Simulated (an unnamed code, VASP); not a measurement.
# One calculation of Sr, two programs

```
CELL_PARAMETERS angstrom
4.66990 0.00000 0.00000
0.00000 4.66990 0.00000
0.00000 0.00000 4.45976
ATOMIC_POSITIONS crystal
Sr 0.00000 0.00000 0.00000
Sr 0.50000 0.50000 0.50000
```

Change from the starting cell: strain along c alone, the other axes held, atoms relaxed: -4.5 %.

Alike in both runs: task single point; functional PBEsol; k mesh 12 × 12 × 12; occupations gaussian, width 0.1 eV; no spin polarisation.

```csv
,VASP,unnamed code
version,VASP 6.6.1,unnamed code
potentials or method,"VASP PAW PBE potentials, release 64 (Sr_sv)","scalar-relativistic, plane waves, PAW"
plane-wave cutoff (eV),520,420
valence electrons in the cell,20,20
```

```tsv
	VASP	unnamed code	unnamed code less VASP
gap on the k mesh at the Fermi level (eV)	none	none	-
pressure (GPa)	0.7	0.7	-0.01
traceless stress, the component that is largest in VASP (GPa)	0.20	0.20	-0.002
```

VASP's potentials were made for PBE, not for PBEsol. A gap of «none» marks a metal or a gap that the smearing closes. The functional is the same, so the differences come from potentials, cutoffs and numerics.

Run times:

- unnamed code: 4 s of wall time on 1 thread of an AMD EPYC 9R45 (Zen 5), started by `dft run input.yaml --threads 1 --pin off --max-ram 2560MiB --backend cpu --events-out ev --progress --plain --runs-dir out`.

Each run was timed once on a host shared with other jobs, which can slow it. A time includes anything else that the run computed. The unnamed code was a development build. These times show the scale of the cost.
